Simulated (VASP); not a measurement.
# Ge (Fmmm) in VASP: notebook

Runs on Ge. Level: PBE. Tasks: single point.

Everything below comes from runs of VASP 6.6.1. Logs are shortened: lines on timing, memory, paths and dates and some standing lists are left out, and cuts for length are marked.

### 1 The cell of the first run

The structure is orthorhombic, space group Fmmm (No. 69). Conventional cell: a = 5.261 Å, b = 5.771 Å, c = 10.231 Å, α = 90.00°, β = 90.00°, γ = 90.00°. Within 3.4 Å of Ge (site symmetry m2m) lie 8 Ge at 2.61 to 3.17 Å. Ge (site symmetry mm2) has 12 Ge at 2.71 to 3.69 Å within 3.7 Å.

### 2 Single point, PBE

Input file INCAR:

```
PREC = Accurate
ENCUT = 520
EDIFF = 1E-6
ISMEAR = -1
SIGMA = 0.05
LREAL = False
LASPH = True
NELM = 80
ALGO = Normal
ISIF = 2
LWAVE = False
LCHARG = True
GGA = PE
LELF = True
LVHAR = True
NBANDS = 36
```

Input file KPOINTS:

```
Automatic mesh
0
Gamma
  7 7 7
```

Input file POSCAR:

```
Ge
1.0
    0.0000000000      2.8857400000      5.1156650000
    2.6304970000      0.0000000000      5.1156650000
    2.6304970000      2.8857400000      0.0000000000
Ge
4
Direct
    0.7264900000      0.2735100000      0.7264900000
    0.2735100000      0.7264900000      0.2735100000
    0.2181330000      0.2181330000      0.7818670000
    0.7818670000      0.7818670000      0.2181330000
```

Potentials or basis: VASP PAW PBE potentials, release 64 (Ge_d).

The run is started by

```
> cat potpaw_PBE.64/Ge_d/POTCAR > POTCAR
> mpirun -np 1 vasp_std > vasp.out
```

OUTCAR:

```text
PREC = Accurate
   ENCUT = 520
   EDIFF = 1E-6
   ISMEAR = -1
   LREAL = False
   LASPH = True
   NELM = 80
   ISIF = 2
   GGA = PE

 ion  position               nearest neighbor table
   1  0.726  0.274  0.726-   2 2.61   2 2.64   2 2.64   3 2.73   4 2.73
   2  0.274  0.726  0.274-   1 2.61   1 2.64   1 2.64   3 2.73   4 2.73
   3  0.218  0.218  0.782-   4 2.71   4 2.71   1 2.73   2 2.73
   4  0.782  0.782  0.218-   3 2.71   3 2.71   1 2.73   2 2.73

  LATTYP: Found a face centered orthorhombic cell.
 ALAT       =     5.2609940000
 B/A-ratio  =     1.0970322338
 C/A-ratio  =     1.9447522654

  Lattice vectors:

 A1 = (   0.0000000000,   2.8857400000,   5.1156650000)
 A2 = (   2.6304970000,   0.0000000000,   5.1156650000)
 A3 = (   2.6304970000,   2.8857400000,   0.0000000000)

Analysis of symmetry for initial positions (statically):
=====================================================================
 Subroutine PRICEL returns:
 Original cell was already a primitive cell.

 Routine SETGRP: Setting up the symmetry group for a
 face centered orthorhombic supercell.

 Subroutine GETGRP returns: Found  8 space group operations
 (whereof  8 operations were pure point group operations)
 out of a pool of  8 trial point group operations.

The static configuration has the point symmetry D_2h.

Analysis of symmetry for dynamics (positions and initial velocities):
=====================================================================
 Subroutine PRICEL returns:
 Original cell was already a primitive cell.

 Routine SETGRP: Setting up the symmetry group for a
 face centered orthorhombic supercell.

 Subroutine GETGRP returns: Found  8 space group operations
 (whereof  8 operations were pure point group operations)
 out of a pool of  8 trial point group operations.

The dynamic configuration has the point symmetry D_2h.

 Subroutine INISYM returns: Found  8 space group operations
 (whereof  8 operations are pure point group operations),
 and found     1 'primitive' translations

----------------------------------------------------------------------------------------

                                     Primitive cell

  volume of cell :      77.6653

  direct lattice vectors                    reciprocal lattice vectors
     0.000000000  2.885740000  5.115665000    -0.190078149  0.173265783  0.097739004
     2.630497000  0.000000000  5.115665000     0.190078149 -0.173265783  0.097739004
     2.630497000  2.885740000  0.000000000     0.190078149  0.173265783 -0.097739004

  length of vectors
     5.873459265  5.752351072  3.904741965     0.275142957  0.275142957  0.275142957

  position of ions in fractional coordinates (direct lattice)
     0.726490000  0.273510000  0.726490000
     0.273510000  0.726490000  0.273510000
     0.218133000  0.218133000  0.781867000
     0.781867000  0.781867000  0.218133000

  ion indices of the primitive-cell ions
   primitive index   ion index
                 1           1
                 2           2
                 3           3
                 4           4

----------------------------------------------------------------------------------------

 KPOINTS: Automatic mesh

Automatic generation of k-mesh.
 Grid dimensions read from file:
 generate k-points for:    7    7    7

 Generating k-lattice:

  Cartesian coordinates                     Fractional coordinates (reciprocal lattice)
    -0.027154021  0.024752255  0.013962715     0.142857143 -0.000000000 -0.000000000
     0.027154021 -0.024752255  0.013962715     0.000000000  0.142857143  0.000000000
     0.027154021  0.024752255 -0.013962715     0.000000000  0.000000000  0.142857143

  Length of vectors
     0.039306137  0.039306137  0.039306137

  Shift w.r.t. Gamma in fractional coordinates (k-lattice)
     0.000000000  0.000000000  0.000000000

 Subroutine IBZKPT returns following result:
 ===========================================

 Found     64 irreducible k-points:

 Following reciprocal coordinates:
            Coordinates               Weight
  0.000000  0.000000  0.000000      1.000000
  0.142857  0.000000  0.000000      8.000000
  0.285714  0.000000  0.000000      8.000000
  0.428571  0.000000  0.000000      8.000000
  0.142857  0.142857  0.000000      2.000000
  0.285714  0.142857  0.000000      8.000000
[... 16 lines left out ...]
  0.000000  0.142857  0.142857      2.000000
  0.285714  0.142857  0.142857      4.000000
 [... further k-points ...]
   k-points           NKPTS =     64   k-points in BZ     NKDIM =     64   number of bands    NBANDS=     36
   number of dos      NEDOS =    301   number of ions     NIONS =      4
   total plane-waves  NPLWV =  69120
   dimension x,y,z NGX =    48 NGY =   48 NGZ =   30
   dimension x,y,z NGXF=    96 NGYF=   96 NGZF=   60
   ions per type =               4
   NGX,Y,Z   is equivalent  to a cutoff of  13.59, 13.87, 12.77 a.u.
   NGXF,Y,Z  is equivalent  to a cutoff of  27.17, 27.74, 25.55 a.u.
 SYSTEM =  unknown system
   PREC   = accura    normal or accurate (medium, high low for compatibility)
   ISTART =      0    job   : 0-new  1-cont  2-samecut
   ICHARG =      2    charge: 1-file 2-atom 10-const
   ISPIN  =      1    spin polarized calculation?
   LNONCOLLINEAR =      F non collinear calculations
   LSORBIT =      F    spin-orbit coupling
   LASPH  =      T    aspherical Exc in radial PAW
   ENCUT  =  520.0 eV  38.22 Ry    6.18 a.u.  10.92 10.70  7.26*2*pi/ulx,y,z
   NELM   =     80;   NELMIN=  2; NELMDL= -5     # of ELM steps
   EDIFF  = 0.1E-05   stopping-criterion for ELM
   LREAL  =      F    real-space projection
   EDIFFG = 0.1E-04   stopping-criterion for IOM
   NSW    =      0    number of steps for IOM
   IBRION =     -1    ionic relax: 0-MD 1-quasi-New 2-CG
   NFREE  =      0    steps in history (QN), initial steepest desc. (CG)
   ISIF   =      2    stress and relaxation
   ISYM   =      2    0-nonsym 1-usesym 2-fastsym
   POTIM  = 0.5000    time-step for ionic-motion
   TEBEG  =    0.0;   TEEND  =   0.0 temperature during run
   PSTRESS=    0.0 pullay stress
   NELECT =      56.0000    total number of electrons
   NUPDOWN=      -1.0000    fix difference up-down
   EMIN   =  10.00;   EMAX   =-10.00  energy-range for DOS
   EFERMI =   0.00;   METHOD = LEGACY
   ISMEAR =    -1;   SIGMA  =   0.05  broadening in eV -4-tet -1-fermi 0-gaus
   EFERMI_NEDOS =   21; number of points for ismear=-14 and -15
   IALGO  =     38    algorithm
   IMIX   =      4    mixing-type and parameters
     AMIX     =   0.40;   BMIX     =  1.00
     AMIX_MAG =   1.60;   BMIX_MAG =  1.00
  volume/ion in A,a.u.               =      19.42       131.03
  Fermi-wavevector in a.u.,A,eV,Ry     =   1.468008  2.774133 29.321208  2.155048
  Thomas-Fermi vector in A             =   2.583557
   LORBIT       =      0    0 simple, 1 ext, 2 COOP (PROOUT), +10 PAW based schemes
   GGA     = PE    functional components
   LHFCALC =     F    Hartree Fock is set to
   AEXX    =    0.0000 exact exchange contribution
   IVDW    =     0    specifies the selected vdW correction
   LEPSILON=     F    determine dielectric tensor
   LRPA    =     F    only Hartree local field effects (RPA)
 non-spin polarized calculation
  energy-cutoff  :      520.00
  volume of cell :       77.67
 maximum number of plane-waves:      2111
 NGX is ok and might be reduce to    48

 number of electron      55.9999999 magnetization

 Free energy of the ion-electron system (eV)
  ---------------------------------------------------
  ext. energy  EPLUGINS =         0.00000000
  ---------------------------------------------------
  free energy    TOTEN  =       -17.15236456 eV

  energy without entropy =      -17.13999554  energy(sigma->0) =      -17.14618005

 E-fermi :   6.2804     XC(G=0): -11.0798

 val. band max:        6.2309812801   @ k =   0.2857   0.1429   0.0000
 cond. band min:       6.2865656363   @ k =  -0.2857   0.1429  -0.0000
 fundamental gap:      0.0555843562
 Fermi energy:         6.2803548261

 k-point     1 :       0.0000    0.0000    0.0000
  band No.  band energies     occupation
      1     -18.4515      2.00000
      2     -18.4035      2.00000
      3     -18.3690      2.00000
      4     -18.3580      2.00000
      5     -18.3568      2.00000
      6     -18.3525      2.00000
[... 28 lines left out ...]
     35      13.5147      0.00000
     36      13.6868      0.00000

 k-point     2 :       0.1429    0.0000    0.0000
  band No.  band energies     occupation
      1     -18.4395      2.00000
      2     -18.3974      2.00000
      3     -18.3698      2.00000
      4     -18.3578      2.00000
      5     -18.3511      2.00000
      6     -18.3509      2.00000
[... 28 lines left out ...]
     35      12.9546      0.00000
     36      13.4346      0.00000

 k-point     3 :       0.2857    0.0000    0.0000
  band No.  band energies     occupation
      1     -18.4065      2.00000
      2     -18.3803      2.00000
      3     -18.3737      2.00000
      4     -18.3612      2.00000
      5     -18.3445      2.00000
      6     -18.3367      2.00000
[... 28 lines left out ...]
     35      12.9807      0.00000
     36      13.1705      0.00000

 k-point     4 :       0.4286    0.0000    0.0000
  band No.  band energies     occupation
      1     -18.3777      2.00000
      2     -18.3700      2.00000
      3     -18.3608      2.00000
      4     -18.3515      2.00000
      5     -18.3383      2.00000
      6     -18.3220      2.00000
[... 28 lines left out ...]
     35      12.6749      0.00000
     36      12.8804      0.00000

 k-point     5 :       0.1429    0.1429    0.0000
  band No.  band energies     occupation
      1     -18.4501      2.00000
      2     -18.4028      2.00000
      3     -18.3641      2.00000
      4     -18.3567      2.00000
      5     -18.3543      2.00000
      6     -18.3542      2.00000
[... 655 lines left out ...]
 k-point    22 :      -0.1429    0.0000    0.1429
  band No.  band energies     occupation
      1     -18.4196      2.00000
      2     -18.3928      2.00000
      3     -18.3690      2.00000
      4     -18.3566      2.00000
      5     -18.3488      2.00000
      6     -18.3448      2.00000
[... 28 lines left out ...]
     35      12.1503      0.00000
     36      12.8618      0.00000

 k-point    23 :       0.0000    0.1429    0.1429
  band No.  band energies     occupation
      1     -18.4207      2.00000
      2     -18.3937      2.00000
      3     -18.3749      2.00000
      4     -18.3560      2.00000
      5     -18.3522      2.00000
      6     -18.3492      2.00000
[... 28 lines left out ...]
     35      12.3663      0.00000
     36      13.6101      0.00000

 k-point    24 :       0.2857    0.1429    0.1429
  band No.  band energies     occupation
      1     -18.4401      2.00000
      2     -18.3878      2.00000
      3     -18.3713      2.00000
      4     -18.3620      2.00000
      5     -18.3508      2.00000
      6     -18.3435      2.00000
[... 28 lines left out ...]
     35      12.8743      0.00000
     36      13.6667      0.00000

 [... further k-points ...]

------------------------ aborting loop because EDIFF is reached ----------------------------------------

  FORCE on cell =-STRESS in cart. coord.  units (eV):
  Direction    XX          YY          ZZ          XY          YZ          ZX
  --------------------------------------------------------------------------------------
  -------------------------------------------------------------------------------------
  Total       -0.2318193      0.2240632     -0.0092069      0.0000000      0.0000000      0.0000000
  in kB       -4.7822596      4.6222568     -0.1899310      0.0000000      0.0000000      0.0000000
  external PRESSURE =      -0.1166446 kB  Pullay stress =       0.0000000 kB

 VOLUME and BASIS-vectors are now :
 -----------------------------------------------------------------------------
  energy-cutoff  :      520.00
  volume of cell :       77.67
      direct lattice vectors                 reciprocal lattice vectors
     0.000000000  2.885740000  5.115665000    -0.190078149  0.173265783  0.097739004
     2.630497000  0.000000000  5.115665000     0.190078149 -0.173265783  0.097739004
     2.630497000  2.885740000  0.000000000     0.190078149  0.173265783 -0.097739004

 POSITION                                       TOTAL-FORCE (eV/Angst)
 -----------------------------------------------------------------------------------
      2.63050      4.19292      5.11566         0.000000     -0.043328      0.000000
      2.63050      1.57856      5.11566         0.000000      0.043328      0.000000
      2.63050      2.88574      2.23179         0.000000      0.000000      0.056619
      2.63050      2.88574      7.99954         0.000000      0.000000     -0.056619
 -----------------------------------------------------------------------------------
    total drift:                                0.000000      0.000000      0.000000

  FREE ENERGIE OF THE ION-ELECTRON SYSTEM (eV)
  ---------------------------------------------------
  free  energy   TOTEN  =       -17.1523645572 eV

  energy  without entropy=      -17.1399955424  energy(sigma->0) =      -17.14618005
```

It took 4.7 min on 1 thread of Intel Xeon 6975P-C, shared host; peak memory 0.32 GiB.

What came out:

```
Free energy            : -17.1524 eV
Pressure               : 0.0 GPa
Largest force          : 0.057 eV/Å
Band gap on the k mesh : zero (bands 28 and 29 overlap by 2.71 eV)
```

Forces in eV/Å, atoms in the order of the input:
```
Ge   0.000 -0.043  0.000
Ge   0.000  0.043  0.000
Ge   0.000  0.000  0.057
Ge   0.000  0.000 -0.057
```

Stress tensor (GPa, compression positive):
```
-0.48  0.00  0.00
 0.00  0.46  0.00
 0.00  0.00 -0.02
```

Levels at points of the mesh, in eV from the Fermi level:
```csv
k point,band 26,band 27,band 28,band 29,band 30,band 31
"(0.00, 0.00, 0.00)",-2.29,-1.94,-1.79,-1.56,2.98,3.75
```

[end of part 1 of 2]

The gap in the log of VASP goes by the Fermi energy; the results here count the filled bands.